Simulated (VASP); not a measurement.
# C (I4_1/amd) in VASP: notebook, part 2 of 2

VASP 6.6.1. The steps go on from the part before.

## 4. Single point, HSE06 (epitaxial xy strain +3.0%)

The input, POSCAR:

```
C
1.0
    0.0000000000      1.8335278668      1.7689115518
    1.8335278668      0.0000000000      1.7689115518
    1.8335278668      1.8335278668      0.0000000000
C
2
Direct
    0.0000000000      0.0000000000      0.0000000000
    0.2500000000      0.2500000000      0.2500000000
```

The input, INCAR.step1:

```
SYSTEM = C
ALGO     = Normal         ! electronic algorithm
EDIFF    = 1E-5           ! SCF threshold, eV
ENCUT    = 520            ! plane-wave cutoff, eV
GGA      = PE             ! functional
ISIF     = 2              ! what is computed and relaxed
ISMEAR   = 0              ! smearing method
LASPH    = .True.         ! aspherical terms in the spheres
LCHARG   = .False.        ! write CHGCAR
LREAL    = .False.        ! projectors in reciprocal space
LWAVE    = .True.         ! write WAVECAR
NBANDS   = 11             ! bands
NELM     = 100            ! most SCF steps
PREC     = Accurate       ! precision mode
SIGMA    = 0.01           ! smearing width, eV
```

The input, INCAR.step2:

```
SYSTEM = C
ALGO     = Normal         ! electronic algorithm
EDIFF    = 1E-6           ! SCF threshold, eV
ENCUT    = 520            ! plane-wave cutoff, eV
GGA      = PE             ! functional
HFSCREEN = 0.2079         ! screening, 1/A
ISIF     = 2              ! what is computed and relaxed
ISMEAR   = 0              ! smearing method
ISTART   = 1            
LASPH    = .True.         ! aspherical terms in the spheres
LCHARG   = .False.        ! write CHGCAR
LHFCALC  = .True.         ! exact exchange
LREAL    = .False.        ! projectors in reciprocal space
LWAVE    = .False.        ! write WAVECAR
NBANDS   = 11             ! bands
NELM     = 100            ! most SCF steps
PREC     = Accurate       ! precision mode
PRECFOCK = Normal       
SIGMA    = 0.01           ! smearing width, eV
```

The input, KPOINTS:

```
k-points
0
Gamma
  8 8 8
  0 0 0
```

Potentials or basis: VASP PAW PBE potentials, release 64 (C).

Launch:

```
$ cat potpaw_PBE.64/C/POTCAR > POTCAR
$ cp INCAR.step1 INCAR
$ mpirun -np 1 vasp_std > vasp.out
$ cp INCAR.step2 INCAR
$ mpirun -np 1 vasp_std > vasp.out
```

OUTCAR:

```text
SYSTEM = C
   EDIFF = 1E-6
   ENCUT = 520
   GGA = PE
   HFSCREEN = 0.2079
   ISIF = 2
   ISMEAR = 0
   ISTART = 1
   LASPH = .True.
   LHFCALC = .True.
   LREAL = .False.
   NELM = 100
   PREC = Accurate
   PRECFOCK = Normal

 ion  position               nearest neighbor table
   1  0.000  0.000  0.000-   2 1.57   2 1.57   2 1.57   2 1.57
   2  0.250  0.250  0.250-   1 1.57   1 1.57   1 1.57   1 1.57

  LATTYP: Found a body centered tetragonal cell.
 ALAT       =     2.5929999762
 C/A-ratio  =     1.3643745222

  Lattice vectors:

 A1 = (   0.0000000000,  -1.8335278668,  -1.7689115518)
 A2 = (   0.0000000000,   1.8335278668,  -1.7689115518)
 A3 = (   1.8335278668,   0.0000000000,   1.7689115518)

Analysis of symmetry for initial positions (statically):
=====================================================================
 Subroutine PRICEL returns:
 Original cell was already a primitive cell.

 Routine SETGRP: Setting up the symmetry group for a
 body centered tetragonal supercell.

[... 184 lines left out ...]
  band No.  band energies     occupation
      1     -14.4286      2.00000
      2       8.2744      2.00000
      3       8.2744      2.00000
      4       8.8023      2.00000
      5      14.9899      0.00000
      6      15.4384      0.00000
      7      15.4384      0.00000
      8      22.5675      0.00000
      9      28.6775      0.00000
     10      35.2796      0.00000
     11      36.5512      0.00000
[... 309 lines left out ...]
 k-point    24 :       0.3750   -0.0000    0.1250
  band No.  band energies     occupation
      1     -10.9215      2.00000
      2      -1.1818      2.00000
      3       4.7252      2.00000
      4       5.1043      2.00000
      5      16.8574      0.00000
      6      19.1515      0.00000
      7      20.2790      0.00000
      8      23.3859      0.00000
      9      30.7938      0.00000
     10      31.2729      0.00000
     11      35.8628      0.00000

 [... further k-points ...]

------------------------ aborting loop because EDIFF is reached ----------------------------------------

  FORCE on cell =-STRESS in cart. coord.  units (eV):
  Direction    XX          YY          ZZ          XY          YZ          ZX
  --------------------------------------------------------------------------------------
  -------------------------------------------------------------------------------------
  Total       -2.7675212     -2.7675212     -0.3782928      0.0000000      0.0000000      0.0000000
  in kB     -372.8124445   -372.8124445    -50.9597775      0.0000000      0.0000000      0.0000000
  external PRESSURE =    -265.5282221 kB  Pullay stress =       0.0000000 kB

 VOLUME and BASIS-vectors are now :
 -----------------------------------------------------------------------------
  energy-cutoff  :      520.00
  volume of cell :       11.89
      direct lattice vectors                 reciprocal lattice vectors
     0.000000000  1.833527867  1.768911552    -0.272698337  0.272698337  0.282659695
     1.833527867  0.000000000  1.768911552     0.272698337 -0.272698337  0.282659695
     1.833527867  1.833527867  0.000000000     0.272698337  0.272698337 -0.282659695

 POSITION                                       TOTAL-FORCE (eV/Angst)
 -----------------------------------------------------------------------------------
      0.00000      0.00000      0.00000         0.000000      0.000000      0.000000
      0.91676      0.91676      0.88446        -0.000000     -0.000000     -0.000000
 -----------------------------------------------------------------------------------
    total drift:                                0.000000      0.000000      0.000000

  FREE ENERGIE OF THE ION-ELECTRON SYSTEM (eV)
  ---------------------------------------------------
  free  energy   TOTEN  =       -20.9611185790 eV

  energy  without entropy=      -20.9611185790  energy(sigma->0) =      -20.96111858
```

OUTCAR.step1:

```text
SYSTEM = C
   EDIFF = 1E-5
   ENCUT = 520
   GGA = PE
   ISIF = 2
   ISMEAR = 0
[... 560 lines left out ...]
 -----------------------------------------------------------------------------------
      0.00000      0.00000      0.00000        -0.000000     -0.000000     -0.000000
      0.91676      0.91676      0.88446         0.000000      0.000000      0.000000
 -----------------------------------------------------------------------------------
    total drift:                                0.000000      0.000000      0.000000

  FREE ENERGIE OF THE ION-ELECTRON SYSTEM (eV)
  ---------------------------------------------------
  free  energy   TOTEN  =       -18.1319767226 eV

  energy  without entropy=      -18.1319767226  energy(sigma->0) =      -18.13197672
```

It took 14 min on 1 thread of AMD EPYC 9R45 (Zen 5), shared host; peak memory 0.2 GiB.

Results:

| Quantity | Value |
| --- | --- |
| Free energy | -20.9611 eV |
| Pressure | -26.6 GPa |
| Band gap on the k mesh | 4.24 eV (least direct gap 6.19 eV) |

Caveat: the cell differs from its parent crystal (epitaxial xy strain +3.0%); the stress differs along the axes, from -37 to -5 GPa; the PAW data sets were made with another functional, which shifts forces and pressure a little.

## 5. Single point, HSE06 (epitaxial xy strain +4.0%)

The input, POSCAR:

```
C
1.0
    0.0000000000      1.8513291082      1.7651985347
    1.8513291082      0.0000000000      1.7651985347
    1.8513291082      1.8513291082      0.0000000000
C
2
Direct
    0.0000000000      0.0000000000      0.0000000000
    0.2500000000      0.2500000000      0.2500000000
```

The input, INCAR.step1:

```
PREC     = Accurate       # precision mode
ENCUT    = 520            # plane-wave cutoff, eV
EDIFF    = 1E-5           # SCF threshold, eV
ISMEAR   = 0              # smearing method
SIGMA    = 0.01           # smearing width, eV
LREAL    = F              # projectors in reciprocal space
LASPH    = T              # aspherical terms in the spheres
NELM     = 100            # most SCF steps
ALGO     = Normal         # electronic algorithm
ISIF     = 2              # what is computed and relaxed
LWAVE    = T              # write WAVECAR
LCHARG   = F              # write CHGCAR
NBANDS   = 11             # bands
GGA      = PE             # functional
```

The input, INCAR.step2:

```
PREC     = Accurate       # precision mode
ENCUT    = 520            # plane-wave cutoff, eV
EDIFF    = 1E-7           # SCF threshold, eV
ISMEAR   = 0              # smearing method
SIGMA    = 0.01           # smearing width, eV
LREAL    = F              # projectors in reciprocal space
LASPH    = T              # aspherical terms in the spheres
NELM     = 100            # most SCF steps
ALGO     = Normal         # electronic algorithm
ISIF     = 2              # what is computed and relaxed
LWAVE    = F              # write WAVECAR
LCHARG   = F              # write CHGCAR
GGA      = PE             # functional
LHFCALC  = T              # exact exchange
HFSCREEN = 0.2079         # screening, 1/A
PRECFOCK = Normal       
NBANDS   = 11             # bands
ISTART   = 1
```

The input, KPOINTS:

```
Automatic mesh
0
Gamma
  8 8 8
```

Potentials or basis: VASP PAW PBE potentials, release 64 (C).

Launch:

```
$ cat potpaw_PBE.64/C/POTCAR > POTCAR
$ cp INCAR.step1 INCAR
$ mpirun -np 1 vasp_std > vasp.out
$ cp INCAR.step2 INCAR
$ mpirun -np 1 vasp_std > vasp.out
```

OUTCAR:

```text
PREC = Accurate
   ENCUT = 520
   EDIFF = 1E-7
   ISMEAR = 0
   LREAL = F
   LASPH = T
   NELM = 100
   ISIF = 2
   GGA = PE
   LHFCALC = T
   HFSCREEN = 0.2079
   PRECFOCK = Normal
   ISTART = 1

 ion  position               nearest neighbor table
   1  0.000  0.000  0.000-   2 1.58   2 1.58   2 1.58   2 1.58
   2  0.250  0.250  0.250-   1 1.58   1 1.58   1 1.58   1 1.58

  LATTYP: Found a body centered tetragonal cell.
 ALAT       =     2.6181747332
 C/A-ratio  =     1.3484191962

  Lattice vectors:

 A1 = (   0.0000000000,  -1.8513291082,  -1.7651985347)
 A2 = (   0.0000000000,   1.8513291082,  -1.7651985347)
 A3 = (   1.8513291082,   0.0000000000,   1.7651985347)

Analysis of symmetry for initial positions (statically):
=====================================================================
 Subroutine PRICEL returns:
 Original cell was already a primitive cell.

 Routine SETGRP: Setting up the symmetry group for a
 body centered tetragonal supercell.

 Subroutine GETGRP returns: Found 16 space group operations
 (whereof  8 operations were pure point group operations)
[... 184 lines left out ...]
      2       7.9883      2.00000
      3       7.9883      2.00000
      4       8.6720      2.00000
      5      14.6177      0.00000
      6      15.2082      0.00000
      7      15.2082      0.00000
      8      21.9173      0.00000
      9      28.2299      0.00000
     10      34.5684      0.00000
     11      35.9316      0.00000
[... 309 lines left out ...]
 k-point    24 :       0.3750   -0.0000    0.1250
  band No.  band energies     occupation
      1     -10.9768      2.00000
      2      -1.2875      2.00000
      3       4.4709      2.00000
      4       4.9878      2.00000
      5      16.6057      0.00000
      6      18.5711      0.00000
      7      20.0219      0.00000
      8      23.0266      0.00000
      9      30.3056      0.00000
     10      30.6722      0.00000
     11      35.3383      0.00000

 [... further k-points ...]

------------------------ aborting loop because EDIFF is reached ----------------------------------------

  FORCE on cell =-STRESS in cart. coord.  units (eV):
  Direction    XX          YY          ZZ          XY          YZ          ZX
  --------------------------------------------------------------------------------------
  -------------------------------------------------------------------------------------
  Total       -3.5116763     -3.5116763     -0.3842858      0.0000000      0.0000000      0.0000000
  in kB     -464.9799650   -464.9799650    -50.8831638      0.0000000      0.0000000      0.0000000
  external PRESSURE =    -326.9476979 kB  Pullay stress =       0.0000000 kB

 VOLUME and BASIS-vectors are now :
 -----------------------------------------------------------------------------
  energy-cutoff  :      520.00
  volume of cell :       12.10
      direct lattice vectors                 reciprocal lattice vectors
     0.000000000  1.851329108  1.765198535    -0.270076238  0.270076238  0.283254257
     1.851329108  0.000000000  1.765198535     0.270076238 -0.270076238  0.283254257
     1.851329108  1.851329108  0.000000000     0.270076238  0.270076238 -0.283254257

 POSITION                                       TOTAL-FORCE (eV/Angst)
 -----------------------------------------------------------------------------------
      0.00000      0.00000      0.00000        -0.000000     -0.000000     -0.000000
      0.92566      0.92566      0.88260         0.000000      0.000000      0.000000
 -----------------------------------------------------------------------------------
    total drift:                               -0.000000      0.000000     -0.000000

  FREE ENERGIE OF THE ION-ELECTRON SYSTEM (eV)
  ---------------------------------------------------
  free  energy   TOTEN  =       -20.9015190597 eV

  energy  without entropy=      -20.9015190597  energy(sigma->0) =      -20.90151906
```

OUTCAR.step1:

```text
PREC = Accurate
   ENCUT = 520
   EDIFF = 1E-5
   ISMEAR = 0
   LREAL = F
   LASPH = T
[... 559 lines left out ...]
 -----------------------------------------------------------------------------------
      0.00000      0.00000      0.00000        -0.000000     -0.000000      0.000000
      0.92566      0.92566      0.88260         0.000000      0.000000     -0.000000
 -----------------------------------------------------------------------------------
    total drift:                                0.000000      0.000000      0.000000

  FREE ENERGIE OF THE ION-ELECTRON SYSTEM (eV)
  ---------------------------------------------------
  free  energy   TOTEN  =       -18.0861317899 eV

  energy  without entropy=      -18.0861317899  energy(sigma->0) =      -18.08613179
```

OSZICAR.step1:

```text
N       E                     dE             d eps       ncg     rms          rms(c)
DAV:   1     0.137046676475E+01    0.13705E+01   -0.47504E+03  1354   0.718E+02
DAV:   2    -0.181869539310E+02   -0.19557E+02   -0.18937E+02  1706   0.122E+02
DAV:   3    -0.186031993679E+02   -0.41625E+00   -0.41451E+00  1499   0.138E+01
DAV:   4    -0.186040238687E+02   -0.82450E-03   -0.82447E-03  1390   0.746E-01
DAV:   5    -0.186040248634E+02   -0.99464E-06   -0.99466E-06  1502   0.251E-02    0.510E+00
DAV:   6    -0.182153863622E+02    0.38864E+00   -0.20348E-01  1325   0.313E+00    0.304E+00
DAV:   7    -0.180844367035E+02    0.13095E+00   -0.25487E-01  1375   0.354E+00    0.656E-01
DAV:   8    -0.180860668871E+02   -0.16302E-02   -0.73585E-03  1364   0.630E-01    0.415E-02
DAV:   9    -0.180861119528E+02   -0.45066E-04   -0.62970E-05  1552   0.636E-02    0.231E-02
DAV:  10    -0.180861317516E+02   -0.19799E-04   -0.16200E-05  1394   0.345E-02    0.503E-03
DAV:  11    -0.180861317899E+02   -0.38394E-07   -0.23707E-07   712   0.438E-03
   1 F= -.18086132E+02 E0= -.18086132E+02  d E =-.199108-149
```

Wall time 15 min (1 thread of AMD EPYC 9R45 (Zen 5), shared host); peak memory 0.2 GiB.

Results:

```yaml
Free_energy: -20.9015 eV
Pressure: -32.7 GPa
Band_gap_on_the_k_mesh: 3.92 eV (least direct gap 5.95 eV)
```

Levels at points of the mesh, in eV from the valence-band top:
| k point | band 1 | band 2 | band 3 | band 4 | band 5 | band 6 | band 7 | band 8 |
| --- | --- | --- | --- | --- | --- | --- | --- | --- |
| (0.00, 0.00, 0.00) | -23.10 | -0.68 | -0.68 | 0.00 | 5.95 | 6.54 | 6.54 | 13.25 |
| (0.50, 0.00, 0.00) | -17.25 | -14.34 | -3.75 | -2.93 | 8.33 | 9.06 | 10.11 | 16.58 |
| (0.50, 0.50, 0.00) | -13.57 | -13.57 | -7.37 | -7.37 | 4.59 | 4.59 | 17.89 | 17.89 |
| (0.50, 0.00, 0.50) | -14.30 | -14.30 | -6.67 | -6.67 | 5.68 | 5.68 | 17.55 | 17.55 |

Caveat: the cell differs from its parent crystal (epitaxial xy strain +4.0%); the stress differs along the axes, from -46 to -5 GPa; the PAW data sets were made with another functional, which shifts forces and pressure a little.

## 6. Summary

```csv
cell,gap on the mesh (eV),pressure (GPa)
"a = 2.527, b = 2.527, c = 2.543 Å, angles 59.8, 59.8, 60.4°, 2 atoms",4.93,-12.7
"a = 2.538, b = 2.538, c = 2.568 Å, angles 59.6, 59.6, 60.8°, 2 atoms",4.58,-19.9
"a = 2.548, b = 2.548, c = 2.593 Å, angles 59.4, 59.4, 61.2°, 2 atoms",4.24,-26.6
"a = 2.558, b = 2.558, c = 2.618 Å, angles 59.2, 59.2, 61.6°, 2 atoms",3.92,-32.7
```

Alike in all rows: task single point; level HSE06; potentials or basis VASP PAW PBE potentials, release 64 (C); no spin polarisation; k mesh 8 × 8 × 8; cutoff (eV) 520; smearing gaussian 0.01 eV.

Caveats: the PAW data sets were made with another functional, which shifts forces and pressure a little; the stress differs along the axes, from -17 to -5 GPa (at least some runs); the stress differs along the axes, from -27 to -5 GPa (at least some runs); the stress differs along the axes, from -37 to -5 GPa (at least some runs); the stress differs along the axes, from -46 to -5 GPa (at least some runs).

Absolute energies hang on the potentials; compare differences alone.
